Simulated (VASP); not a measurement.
A run of VASP 6.6.1 is set up as follows.

Contents of INCAR:

```
SYSTEM = KCl
PREC = Accurate
ENCUT = 500
EDIFF = 1E-6
ISMEAR = 0
SIGMA = 0.01
LREAL = .False.
LASPH = .True.
NELM = 120
ALGO = Normal
ISIF = 2
LWAVE = .False.
LCHARG = .False.
GGA = PE
NBANDS = 15
GGA_COMPAT = .False.
```

KPOINTS

```
regular mesh
0
Gamma
  4 4 4
  0 0 0
```

File POSCAR:

```
KCl
1.0
    0.0000000000      3.1448483221      3.1448483221
    3.1448483221      0.0000000000      3.1448483221
    3.1448483221      3.1448483221      0.0000000000
K Cl
1 1
Direct
    0.0000000000      0.0000000000      0.0000000000
    0.5000000000      0.5000000000      0.5000000000
```

Potentials or basis: VASP PAW PBE potentials, release 64 (K_sv, Cl).

The run is started by

```sh
$ cat potpaw_PBE.64/K_sv/POTCAR potpaw_PBE.64/Cl/POTCAR > POTCAR
$ mpirun -np 1 vasp_std > vasp.out
```

(1) Estimate the band gap on the k mesh.

(2) Estimate the pressure.

## Answers

(1) 5.19 eV.

(2) 0.8 GPa.

Caveat: the k points lie up to 0.43 Å⁻¹ apart.

Cost: the PBE single point behind this (2 atoms in its input) took 6.5 s on one MPI rank of AMD EPYC 7R13 (Zen 3). The host was shared with other jobs.
